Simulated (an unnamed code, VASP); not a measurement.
## Rh in VASP and in the unnamed code

```
Rh
1.0
     0.00000    1.90393    1.90393
     1.90155    0.00238    1.90155
     1.90155    1.90155    0.00238
Rh
1
Direct
  0.00000 0.00000 0.00000
```

Change from the starting cell: strain +0.0025 x Voigt [0, 0, 0, 1, 0, 0], atoms carried along.

Alike in both runs: task single point; functional r2SCAN; k mesh 22 × 22 × 22; occupations gaussian, width 0.15 eV; no spin polarisation.

```csv
,VASP,unnamed code
version,VASP 6.6.1,unnamed code
potentials or method,"VASP PAW PBE potentials, release 64 (Rh_pv)","scalar-relativistic, plane waves, PAW"
plane-wave cutoff (eV),520,500
valence electrons in the cell,15,17
```

```csv
,VASP,unnamed code,unnamed code less VASP
gap on the k mesh at the Fermi level (eV),none,none,-
pressure (GPa),0.7,-0.6,-1.36
"traceless stress, the component that is largest in VASP (GPa)",-0.50,-0.50,+0.007
```

VASP's potentials were made for PBE, not for r2SCAN. A gap of «none» marks a metal or a gap that the smearing closes. VASP's potentials hold 15 valence electrons a cell and the unnamed code's 17, so a difference there can come from the potentials and not from the codes.

Cost of the runs:

- unnamed code: 40 s of wall time on 1 thread of an Arm Neoverse V1, started by `dft run input.yaml --threads 1 --pin off --max-ram 2560MiB --backend cpu --events-out ev --progress --plain --runs-dir out`.

Each time is that of a single run on a shared host, so it is rough. A run may also have computed things that aren't shown. The unnamed code was a development build. These times show the scale of the cost.
